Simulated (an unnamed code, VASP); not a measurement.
**Two plane-wave programs on BaTiO3**

```xyz
5
Lattice="4.0193 0.0000 0.0000 0.0000 4.0193 0.0000 0.0000 0.0000 3.8384" Properties=species:S:1:pos:R:3 pbc="T T T"
Ba    2.0096    2.0096    1.9192
Ti    0.0000    0.0000    0.0000
O     2.0096    0.0000    0.0000
O     0.0000    2.0096    0.0000
O     0.0000    0.0000    1.9192
```

Change from the starting cell: strain -0.0450 x Voigt [0, 0, 1, 0, 0, 0], atoms carried along.

Alike in both runs: task single point; functional PBE; k mesh 8 × 8 × 8; occupations gaussian, width 0.05 eV; no spin polarisation.

|  | VASP | unnamed code |
| --- | --- | --- |
| version | VASP 6.6.1 | unnamed code |
| potentials or method | VASP PAW PBE potentials, release 64 (Ba_sv, Ti_sv, O_h) | scalar-relativistic, plane waves, PAW |
| plane-wave cutoff (eV) | 1340 | 420 |
| valence electrons in the cell | 40 | 40 |

The unnamed code gave:

| Quantity | Value |
| --- | --- |
| gap on the k mesh at the Fermi level (eV) | 1.77 |
| least direct gap on the mesh (eV) | 1.86 |
| pressure (GPa) | 8.9 |
| traceless stress, the component that is largest in VASP (GPa) | 7.27 |

Task: Estimate VASP's values.

Result: gap on the k mesh at the Fermi level (eV): 1.71; least direct gap on the mesh (eV): 1.83; pressure (GPa): 10.7; traceless stress, the component that is largest in VASP (GPa): 7.42.

Spin-orbit coupling is off throughout.

Run times:

|  | VASP | unnamed code |
| --- | --- | --- |
| wall time | not given | 6.9 s |
| run on | 1 core | 1 thread |
| processor | AMD EPYC 9R14 (Zen 4) | Arm Neoverse V2 |
| launch command | `mpirun -np 1 vasp_std > vasp.out` | `dft run input.yaml --threads 1 --pin off --max-ram 2560MiB --backend cpu --events-out ev --progress --plain --runs-dir out` |

Each time is that of a single run on a shared host, so it is rough. A time includes anything else that the run computed. The unnamed code was a development build.
